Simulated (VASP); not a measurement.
**AlCo: relaxation of cell and atoms with PBE+D3(BJ)**

Crystal: AlCo.

```
CELL_PARAMETERS angstrom
2.82000 0.00000 0.00000
0.00000 2.82000 0.00000
0.00000 0.00000 2.82000
ATOMIC_POSITIONS crystal
Co 0.00000 0.00000 0.00000
Al 0.50000 0.50000 0.50000
```

```yaml
Program: VASP 6.6.1
Task: relaxation of cell and atoms
Functional: PBE
Dispersion: D3(BJ)
Potentials_or_basis: VASP PAW PBE potentials, release 64 (Co, Al)
Cutoff: 600 eV
k_mesh: 14 × 14 × 14
Occupations: gaussian, width 0.1 eV
Spin: no spin polarisation
Dipole_correction: no
Further_INCAR_settings: ALGO = Normal; EDIFF = 1e-07; IBRION = 2; EDIFFG = -0.002; NSW = 100; ISIF = 3
```

| Property | Result |
| --- | --- |
| Relaxed volume | 11.19 Å³/atom |
| Relaxed cell | a = 2.818 Å, b = 2.818 Å, c = 2.818 Å, α = 90.00°, β = 90.00°, γ = 90.00° |
| Space group after relaxing (to 0.1 Å) | Pm-3m (No. 221) |
| Energy gained by relaxing | 0.0 meV/atom |
| Ionic steps | 3 |
| Pressure after relaxing | 0.0 GPa |
| Band gap on the k mesh | zero (bands 6 and 7 overlap by 2.64 eV) |
| Dispersion energy per atom | -0.450 eV |

Final structure:
```cif
data_structure
_symmetry_space_group_name_H-M 'P 1'
_symmetry_Int_Tables_number 1
_cell_length_a 2.8185
_cell_length_b 2.8185
_cell_length_c 2.8185
_cell_angle_alpha 90.000
_cell_angle_beta 90.000
_cell_angle_gamma 90.000
_cell_volume 22.39
loop_
_atom_site_label
_atom_site_type_symbol
_atom_site_fract_x
_atom_site_fract_y
_atom_site_fract_z
_atom_site_occupancy
Co1 Co 0.00000 0.00000 0.00000 1
Al1 Al 0.50000 0.50000 0.50000 1
```

Levels at points of the mesh, in eV from the Fermi level:
```tsv
k point	band 4	band 5	band 6	band 7	band 8	band 9
(0.00, 0.00, 0.00)	-0.90	-0.90	-0.90	6.12	6.12	6.12
(0.50, 0.00, 0.00)	-1.81	-1.81	-0.78	0.18	8.42	10.78
(0.50, 0.50, 0.00)	-2.77	-1.60	-1.60	-0.27	2.51	3.63
(0.50, 0.50, 0.50)	-0.23	-0.23	2.37	2.37	2.37	4.41
```

Run time: 28 s on 1 thread of Intel(R) Xeon(R) Processor (Emerald Rapids), with other jobs on the host, peak memory 0.19 GiB.

Caveat: the run has no spin polarisation. Spin polarisation is off, so any magnetic state and its effect on volume and gap are missing.
